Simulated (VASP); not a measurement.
Set up this calculation in VASP 6.6.1, as the native input.

```yaml
Task: single point
Functional: LDA
Potentials_or_basis: VASP PAW LDA potentials, release 64 (Na_pv, Pd, O)
Cutoff: 600 eV
k_mesh: 5 × 5 × 5
Occupations: fermi-dirac, width 0.05 eV
Spin: no spin polarisation
Dipole_correction: no
Further_INCAR_settings: ALGO = Normal; EDIFF = 1e-06; NBANDS = 26
```

The structure of NaPdO3 lies in POSCAR:

```
NaPdO3
1.0
    3.9911490000      0.0000000000      0.0000000000
    0.0000000000      3.9911490000      0.0000000000
    0.0000000000      0.0000000000      3.9911490000
Na Pd O
1 1 3
Direct
    0.0000000000      0.0000000000      0.0000000000
    0.5000000000      0.5000000000      0.5000000000
    0.5000000000      0.5000000000      0.0000000000
    0.5000000000      0.0000000000      0.5000000000
    0.0000000000      0.5000000000      0.5000000000
```

These files were run (other wordings do the same):

INCAR

```
SYSTEM = NaPdO3
ALGO     = Normal         ! electronic algorithm
EDIFF    = 1E-6           ! SCF threshold, eV
ENCUT    = 600            ! plane-wave cutoff, eV
GGA_COMPAT= .FALSE.      
ISIF     = 2              ! what is computed and relaxed
ISMEAR   = -1             ! smearing method
LASPH    = .TRUE.         ! aspherical terms in the spheres
LCHARG   = .FALSE.        ! write CHGCAR
LREAL    = .FALSE.        ! projectors in reciprocal space
LWAVE    = .FALSE.        ! write WAVECAR
NBANDS   = 26             ! bands
NELM     = 120            ! most SCF steps
PREC     = Accurate       ! precision mode
SIGMA    = 0.05           ! smearing width, eV
```

KPOINTS

```
k-points
0
G
  5 5 5
  0 0 0
```

Potentials or basis: VASP PAW LDA potentials, release 64 (Na_pv, Pd, O).

Run with:

```console
$ cat potpaw_LDA.64/Na_pv/POTCAR potpaw_LDA.64/Pd/POTCAR potpaw_LDA.64/O/POTCAR > POTCAR
$ mpirun -np 1 vasp_std > vasp.out
```

Results of the run:

| Property | Result |
| --- | --- |
| Pressure | -11.5 GPa |
| Band gap on the k mesh | zero (an odd number of electrons rules out a gap without spin polarisation) |

Caveat: the cell stands under tension; an odd number of electrons without spin polarisation forces a metal; a magnetic or distorted state may lie lower.

Run time: 23 s on 1 thread of Intel Xeon 8259CL, with other jobs on the host, peak memory 0.16 GiB.
